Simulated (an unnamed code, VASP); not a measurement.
## Si5F: VASP beside the unnamed code

```xyz
6
Lattice="4.3470 0.0000 0.0000 -2.1735 3.7646 0.0000 0.0000 0.0000 5.1382" Properties=species:S:1:pos:R:3 pbc="T T T"
Si    0.0000    2.5097    1.3381
Si    2.1735    1.2549    1.3381
Si    2.1735    1.2549    3.8001
Si    0.0000    2.5097    3.8001
Si    0.0000    0.0000    0.0000
F     0.0000    0.0000    2.5691
```

Alike in both runs: task relaxation of cell and atoms; functional PBE; k mesh 12 × 12 × 8; occupations gaussian, width 0.1 eV; no spin polarisation.

```csv
,VASP,unnamed code
version,VASP 6.6.1,unnamed code
potentials or method,"VASP PAW PBE potentials, release 64 (Si, F)","scalar-relativistic, plane waves, PAW"
plane-wave cutoff (eV),600,420
valence electrons in the cell,27,27
```

|  | VASP | unnamed code | unnamed code less VASP |
| --- | --- | --- | --- |
| gap on the k mesh at the Fermi level, each at its own relaxed structure (eV) | none | none | - |
| relaxed volume (Å³/atom) | 14.06 | 14.08 | +0.019 |
| relaxed length of the cell vector where the two differ most in proportion (Å) | 4.348 | 4.352 | +0.0034 |

A gap of «none» marks a metal or a gap that the smearing closes.

Time and hardware:

|  | VASP | unnamed code |
| --- | --- | --- |
| wall time | not given | 134 s |
| run on | 1 core | 1 thread |
| processor | Intel Xeon 6975P-C (Granite Rapids) | Arm Neoverse N1 |
| launch command | `mpirun -np 1 vasp_std > vasp.out` | `dft run input.yaml --threads 1 --pin off --max-ram 2048MiB --backend cpu --events-out ev --progress --plain --runs-dir out` |

Each run was timed once on a host shared with other jobs, which can slow it. The unnamed code's time covers its whole relaxation, of 6 steps. The unnamed code was a development build.
